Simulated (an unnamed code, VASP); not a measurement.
**One calculation of Zn3SeS2, two programs**

```
Zn Se S
1.0
    -1.95661    1.95661    8.29830
     1.95661   -1.95661    8.29830
     1.95661    1.95661   -8.29830
Zn Se S
3 1 2
Cartesian
  0.0000 0.0000 10.9688
  0.0000 0.0000 0.0000
  0.0000 0.0000 5.6278
  0.0000 1.9566 4.1492
  1.9566 0.0000 1.3329
  1.9566 0.0000 6.9654
```

Alike in both runs: functional PBE; k mesh 6 × 6 × 6; occupations gaussian, width 0.1 eV; no spin polarisation.

The unnamed code relaxed the structure, and its values are those at the end. VASP's run is a single point on that final structure, the one shown.

|  | VASP | unnamed code |
| --- | --- | --- |
| version | VASP 6.6.1 | unnamed code |
| potentials or method | VASP PAW PBE potentials, release 64 (Zn, Se, S) | scalar-relativistic, plane waves, PAW |
| plane-wave cutoff (eV) | 520 | 420 |
| valence electrons in the cell | 54 | 64 |

```tsv
	VASP	unnamed code	unnamed code less VASP
gap on the k mesh at the Fermi level (eV)	1.65	1.65	-0.002
least direct gap on the mesh (eV)	1.65	1.65	-0.002
pressure (GPa)	0.4	0.2	-0.17
rms of the force components (eV/Å)	0.014	0.013	-0.0016
```

VASP's potentials hold 54 valence electrons a cell and the unnamed code's 64, so a difference there can come from the potentials and not from the codes.

Cost of the runs:

- unnamed code: 88 s of wall time on 1 thread of an Intel Xeon at 2.7 GHz, started by `dft run input.yaml --threads 1 --pin off --max-ram 2560MiB --backend cpu --events-out ev --progress --plain --runs-dir out`.

Each time is that of a single run on a host shared with other jobs, which can slow it. The unnamed code's time covers its whole relaxation, of 4 steps. The unnamed code was a development build.
